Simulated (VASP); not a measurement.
Runs of VASP 6.6.1 on Ti. The structure is that of space group Im-3m (No. 229), or close to it. The cells are those of the table. This isn't the form of Ti at room conditions, which is hcp.

| task | level | cell | k mesh | cutoff (eV) | smearing | dipole correction | grid for exact exchange (PRECFOCK) | share of exact exchange | screening parameter | tolerance level | gap on the mesh (eV) | pressure (GPa) |
| --- | --- | --- | --- | --- | --- | --- | --- | --- | --- | --- | --- | --- |
| single point | PBE | a = 2.823 Å, angles 109.5°, 1 atom | 11 × 11 × 11 | 500 | fermi-dirac 0.05 eV | no | - | - | - | - | none | -0.8 |
| single point | HSE06 | a = 2.842 Å, angles 109.5°, 1 atom | 8 × 8 × 8 | 520 | fermi-dirac 0.05 eV | no | Normal | 0.25 | 0.2079 1/Å | - | none | -3.6 |
| single point | PBEsol-based screened hybrid with 25 % exact exchange | a = 2.842 Å, angles 109.5°, 1 atom | 6 × 6 × 6 | 520 | fermi-dirac 0.05 eV | no | Normal | 0.25 | 0.207 1/Å | - | none | (a) |
| single point | r2SCANh | a = 2.823 Å, angles 109.5°, 1 atom | 6 × 6 × 6 | 520 | fermi-dirac 0.05 eV | no | Normal | 0.1 | - | - | none | (c) |
| single point | PBE | a = 2.898 Å, angles 109.5°, 1 atom | 11 × 11 × 11 | 500 | fermi-dirac 0.05 eV | no | - | - | - | - | none | -7.8 |
| band structure | PBE | a = 2.842 Å, angles 109.5°, 1 atom | 26 × 26 × 26 | 550 | fermi-dirac 0.02 eV | - | - | - | - | standard | - | -2.8 |
| single point | r2SCANh | a = 2.804 Å, angles 109.5°, 1 atom | 6 × 6 × 6 | 520 | fermi-dirac 0.05 eV | no | Normal | 0.1 | - | - | none | 3.3 |
| single point | r2SCANh | a = 2.784 Å, angles 109.5°, 1 atom | 6 × 6 × 6 | 520 | fermi-dirac 0.05 eV | no | Normal | 0.1 | - | - | none | (b) |

Alike in all rows: potentials or basis VASP PAW PBE potentials, release 64 (Ti_sv); no spin polarisation.

Estimate the missing entries.

(a) -6.0; (b) 6.2; (c) 0.6.

Caveats: some runs use coarse meshes; the PAW data sets were made with another functional, which shifts forces and pressure a little (at least some runs); the cell stands under tension (at least some runs).

A gap of «none» marks levels without a gap at the run's occupations.

Timing: 8 timed runs behind this took 8 s to 32 min of wall time each (median 11 min), on one MPI rank of various AMD EPYC and Intel Xeon processors. For example: PBE single point (2 runs), 8 to 8.2 s each; PBE band structure, 95 s; r2SCANh single point (3 runs), 11 to 12 min each; HSE06 single point, 32 min. Launch command: `mpirun -np 1 vasp_std > vasp.out`. Each time covers all that its run computed. The hosts were shared, so the times are rough.
